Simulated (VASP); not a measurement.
Write the native input for VASP 6.6.1 that does the following.

* Task: single point
* Functional: PBE
* Dispersion: D3(BJ)
* Potentials or basis: VASP PAW PBE potentials, release 64 (Al)
* Cutoff: 520 eV
* k mesh: 18 × 18 × 4
* Occupations: gaussian, width 0.15 eV
* Spin: no spin polarisation
* Dipole correction: no
* Further INCAR settings: ALGO = Fast; EDIFF = 1e-07; NBANDS = 14

The structure of Al lies in POSCAR:

```
Al
1.0
    2.8144222649      0.0000000000      0.0000000000
   -1.4072111325      2.4373611784      0.0000000000
    0.0000000000      0.0000000000      9.2410470711
Al
4
Direct
   -0.1725398516      0.0000000000      0.0000000000
    0.3333333333      0.6666666667      0.2500000000
    0.1725398516      0.0000000000      0.5000000000
    0.6666666667      0.3333333333      0.7500000000
```

This cell differs from its parent crystal: atoms displaced along a vibrational mode.

These files were run (other wordings do the same):

INCAR

```
PREC = Accurate
ENCUT = 520
EDIFF = 1E-7
ISMEAR = 0
SIGMA = 0.15
LREAL = F
LASPH = T
NELM = 60
ALGO = Fast
ISIF = 2
LWAVE = F
LCHARG = F
GGA = PE
IVDW = 12
NBANDS = 14
```

KPOINTS

```
Automatic mesh
0
Gamma
  18 18 4
```

Potentials or basis: VASP PAW PBE potentials, release 64 (Al).

Run with:

```sh
$ cat potpaw_PBE.64/Al/POTCAR > POTCAR
$ mpirun -np 1 vasp_std > vasp.out
```

Results of the run:

```
Pressure                   : 2.0 GPa
Largest force              : 0.425 eV/Å
Band gap on the k mesh     : zero (bands 6 and 7 overlap by 5.53 eV)
Dispersion energy per atom : -0.351 eV
```

Caveat: the cell differs from its parent crystal (atoms displaced along a vibrational mode); the stress differs along the axes, from 0 to 5 GPa.

It took 4.2 min on 1 thread of Intel(R) Xeon(R) Platinum 8259CL CPU @ 2.50GHz (Skylake/Cascade Lake) (shared host), peak memory 0.32 GiB.
